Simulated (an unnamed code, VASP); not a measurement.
# Two plane-wave programs on SnPb3S4

INCAR

```
  PREC = Accurate
  ENCUT = 600
  EDIFF = 1E-6
  ISMEAR = 0
  SIGMA = 0.1
  LREAL = F
  LASPH = T
  NELM = 80
  ALGO = Normal
  ISIF = 3
  LWAVE = F
  LCHARG = F
  GGA = PE
  IBRION = 2
  NSW = 100
  EDIFFG = -0.01
```

Contents of KPOINTS:

```
regular mesh
0
Gamma
  6 6 6
```

The input POSCAR:

```
SnPb3S4
1.0
    5.9951649300      0.0000000000      0.0000000000
    0.0000000000      5.9951649300      0.0000000000
    0.0000000000      0.0000000000      5.9951649300
Sn Pb S
1 3 4
Direct
    0.0000000000      0.0000000000      0.0000000000
    0.5000000000      0.5000000000      0.0000000000
    0.0000000000      0.5000000000      0.5000000000
    0.5000000000      0.0000000000      0.5000000000
    0.0000000000      0.0000000000      0.5000000000
    0.5000000000      0.0000000000      0.0000000000
    0.0000000000      0.5000000000      0.0000000000
    0.5000000000      0.5000000000      0.5000000000
```

Input for the unnamed code:

```yaml
crystal:
  lattice:
    - [5.99516493, 0.0, 0.0]
    - [0.0, 5.99516493, 0.0]
    - [0.0, 0.0, 5.99516493]
  atoms:
    - { symbol: Sn, position: [0.0, 0.0, 0.0] }
    - { symbol: Pb, position: [0.5, 0.5, 0.0] }
    - { symbol: Pb, position: [0.0, 0.5, 0.5] }
    - { symbol: Pb, position: [0.5, 0.0, 0.5] }
    - { symbol: S, position: [0.0, 0.0, 0.5] }
    - { symbol: S, position: [0.5, 0.0, 0.0] }
    - { symbol: S, position: [0.0, 0.5, 0.0] }
    - { symbol: S, position: [0.5, 0.5, 0.5] }
basis:
  ecutwfc: 420
kpoints:
  mp_grid: { grid: [6, 6, 6] }
hamiltonian:
  xc: pbe
scf:
  occupations: { method: gaussian, width: 0.1 }
output:
  forces: true
  stress: true
  eigenvalues: true
  write_density: true
  write_potential: true
  elf: true
  volumetric_format: npy
relax:
  adjacent_minimum: "off"
  f_tol: 0.01
  max_steps: 80
  cell: { stress_tol: 0.05 }
```

Alike in both runs: task relaxation of cell and atoms; functional PBE; k mesh 6 × 6 × 6; occupations gaussian, width 0.1 eV; no spin polarisation.

```csv
,VASP,unnamed code
version,VASP 6.6.1,unnamed code
potentials or method,"VASP PAW PBE potentials, release 64 (Sn_d, Pb_d, S)","scalar-relativistic, plane waves, PAW"
plane-wave cutoff (eV),600,420
valence electrons in the cell,80,80
```

|  | VASP | unnamed code | unnamed code less VASP |
| --- | --- | --- | --- |
| gap on the k mesh at the Fermi level, each at its own relaxed structure (eV) | none | none | - |
| relaxed volume (Å³/atom) | 26.63 | 26.64 | +0.009 |
| relaxed length of the cell vector where the two differ most in proportion (Å) | 5.973 | 5.973 | +0.0007 |

A gap of «none» marks a metal or a gap that the smearing closes.

Spin-orbit coupling is off throughout.

How long it took:

|  | unnamed code | VASP |
| --- | --- | --- |
| wall time | 128 s | not given |
| run on | 1 thread | 1 core |
| processor | Intel Xeon at 2.5 GHz (Skylake/Cascade Lake) | Intel Xeon Platinum 8259CL (Skylake/Cascade Lake) |
| launch command | `dft run input.yaml --threads 1 --pin off --max-ram 2560MiB --backend cpu --events-out ev --progress --plain --runs-dir out` | `mpirun -np 1 vasp_std > vasp.out` |

Each time is that of a single run on a shared host, so it is rough. The unnamed code's time covers its whole relaxation, of 4 steps. The unnamed code was a development build. These times show the scale of the cost.
